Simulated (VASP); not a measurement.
Here is a VASP 6.6.1 calculation.

The input INCAR:

```
SYSTEM = Si4BN3
ALGO     = Normal         ! electronic algorithm
EDIFF    = 1E-6           ! SCF threshold, eV
ENCUT    = 600            ! plane-wave cutoff, eV
GGA      = PE             ! functional
GGA_COMPAT= .False.      
ISIF     = 2              ! what is computed and relaxed
ISMEAR   = 0              ! smearing method
LASPH    = .True.         ! aspherical terms in the spheres
LCHARG   = .False.        ! write CHGCAR
LREAL    = .False.        ! projectors in reciprocal space
LWAVE    = .False.        ! write WAVECAR
NBANDS   = 27             ! bands
NELM     = 120            ! most SCF steps
PREC     = Accurate       ! precision mode
SIGMA    = 0.2            ! smearing width, eV
```

The input KPOINTS:

```
k-points
0
Gamma
  6 6 2
  0 0 0
```

Contents of POSCAR:

```
Si4BN3
1.0
    2.8493863535      0.0000000000      0.0000000000
   -1.4246931768      2.4676409674      0.0000000000
    0.0000000000      0.0000000000     11.5603091461
Si B N
4 1 3
Direct
    0.3333333333      0.6666666667      0.8949316839
    0.3333333333      0.6666666667      0.3751677843
    0.6666666667      0.3333333333      0.1050683161
    0.6666666667      0.3333333333      0.6248322157
    0.0000000000      0.0000000000      0.0000000000
    0.0000000000      0.0000000000      0.5000000000
    0.0000000000      0.0000000000      0.2981983407
    0.0000000000      0.0000000000      0.7018016593
```

Potentials or basis: VASP PAW PBE potentials, release 64 (Si, B, N).

Run with:

```console
$ cat potpaw_PBE.64/Si/POTCAR potpaw_PBE.64/B/POTCAR potpaw_PBE.64/N/POTCAR > POTCAR
$ mpirun -np 1 vasp_std > vasp.out
```

Task: What does it give for the band gap on the k mesh?

Result: Zero (bands 17 and 18 overlap by 3.17 eV).

Task: Estimate the largest force.

Result: 0.034 eV/Å.

Forces on the atoms (eV/Å):
```
Si   0.000  0.000  0.034
Si   0.000  0.000 -0.010
Si   0.000  0.000 -0.034
Si   0.000  0.000  0.010
B    0.000  0.000  0.000
N    0.000  0.000  0.000
N    0.000  0.000  0.002
N    0.000  0.000 -0.002
```

Caveat: the k points lie up to 0.42 Å⁻¹ apart, too coarse for converged energies and pressures of a metal.

Cost: the PBE single point behind this (8 atoms in its input) took 40 s (wall time) on one MPI rank of Intel Xeon 8481C. The host was shared with other jobs, which can slow a run.
